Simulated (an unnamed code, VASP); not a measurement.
ZrAl2N3 in VASP and in the unnamed code

Contents of INCAR:

```
PREC = Accurate
ENCUT = 600
EDIFF = 1E-7
ISMEAR = 0
SIGMA = 0.1
LREAL = F
LASPH = T
NELM = 60
ALGO = Normal
ISIF = 3
LWAVE = F
LCHARG = F
GGA = PE
IBRION = 2
NSW = 90
EDIFFG = -0.04
```

File KPOINTS:

```
regular mesh
0
Gamma
  6 6 1
```

File POSCAR:

```
ZrAl2N3
1.0
    3.2806362500      0.0000000000      0.0000000000
   -1.6403181300      2.8411143400      0.0000000000
    0.0000000000      0.0000000000     16.9531204300
Zr Al N
2 4 6
Direct
    0.3333333300      0.6666666700      0.7500000000
    0.6666666700      0.3333333300      0.2500000000
    0.3333333300      0.6666666700      0.0833333300
    0.3333333300      0.6666666700      0.4166666700
    0.6666666700      0.3333333300      0.9166666700
    0.6666666700      0.3333333300      0.5833333300
    0.0000000000      0.0000000000      0.6666666700
    0.0000000000      0.0000000000      0.0000000000
    0.0000000000      0.0000000000      0.3333333300
    0.0000000000      0.0000000000      0.8333333300
    0.0000000000      0.0000000000      0.1666666700
    0.0000000000      0.0000000000      0.5000000000
```

Input for the unnamed code:

```yaml
crystal:
  lattice:
    - [3.28063625, 0.0, 0.0]
    - [-1.64031813, 2.84111434, 0.0]
    - [0.0, 0.0, 16.95312043]
  atoms:
    - { symbol: Zr, position: [0.33333333, 0.66666667, 0.75] }
    - { symbol: Zr, position: [0.66666667, 0.33333333, 0.25] }
    - { symbol: Al, position: [0.33333333, 0.66666667, 0.08333333] }
    - { symbol: Al, position: [0.33333333, 0.66666667, 0.41666667] }
    - { symbol: Al, position: [0.66666667, 0.33333333, 0.91666667] }
    - { symbol: Al, position: [0.66666667, 0.33333333, 0.58333333] }
    - { symbol: "N", position: [0.0, 0.0, 0.66666667] }
    - { symbol: "N", position: [0.0, 0.0, 0.0] }
    - { symbol: "N", position: [0.0, 0.0, 0.33333333] }
    - { symbol: "N", position: [0.0, 0.0, 0.83333333] }
    - { symbol: "N", position: [0.0, 0.0, 0.16666667] }
    - { symbol: "N", position: [0.0, 0.0, 0.5] }
basis:
  ecutwfc: 420
kpoints:
  mp_grid: { grid: [6, 6, 1] }
hamiltonian:
  xc: pbe
scf:
  occupations: { method: gaussian, width: 0.1 }
  lower_state_search: "off"
output:
  forces: true
  stress: true
  eigenvalues: true
relax:
  adjacent_minimum: "off"
  f_tol: 0.04
  max_steps: 70
  cell: { stress_tol: 0.4 }
```

Alike in both runs: task relaxation of cell and atoms; functional PBE; k mesh 6 × 6 × 1; occupations gaussian, width 0.1 eV; no spin polarisation.

|  | VASP | unnamed code |
| --- | --- | --- |
| version | VASP 6.6.1 | unnamed code |
| potentials or method | VASP PAW PBE potentials, release 64 (Zr_sv, Al, N), cutoff 600 eV | scalar-relativistic, plane waves, PAW |
| valence electrons in the cell | 66 | 66 |

The unnamed code gave:

- gap on the k mesh at the Fermi level, each at its own relaxed structure (eV): none
- relaxed volume (Å³/atom): 10.11
- relaxed cell length with the largest relative difference (Å): 15.811

Q: What did VASP give for the same quantities?

A: gap on the k mesh at the Fermi level, each at its own relaxed structure (eV): none; relaxed volume (Å³/atom): 10.11; relaxed cell length with the largest relative difference (Å): 15.810.

A gap of «none» marks a metal or a gap that the smearing closes.

The k mesh is coarse, so the values compare programs but aren't converged. Noted on VASP's run: the volume moved by over 15 %.

Cost of the runs:

|  | VASP | unnamed code |
| --- | --- | --- |
| wall time | not given | 37 s |
| run on | 1 core | 1 thread |
| processor | Intel Xeon 8259CL | Intel Xeon Platinum 8259CL (Skylake/Cascade Lake) |
| launch command | `mpirun -np 1 vasp_std > vasp.out` | `dft run input.yaml --threads 1 --pin off --max-ram 2560MiB --backend cpu --events-out ev --progress --plain --runs-dir out` |

Each time is that of a single run on a shared host, so it is rough. The unnamed code's time covers its whole relaxation, of 9 steps. The unnamed code was a development build.
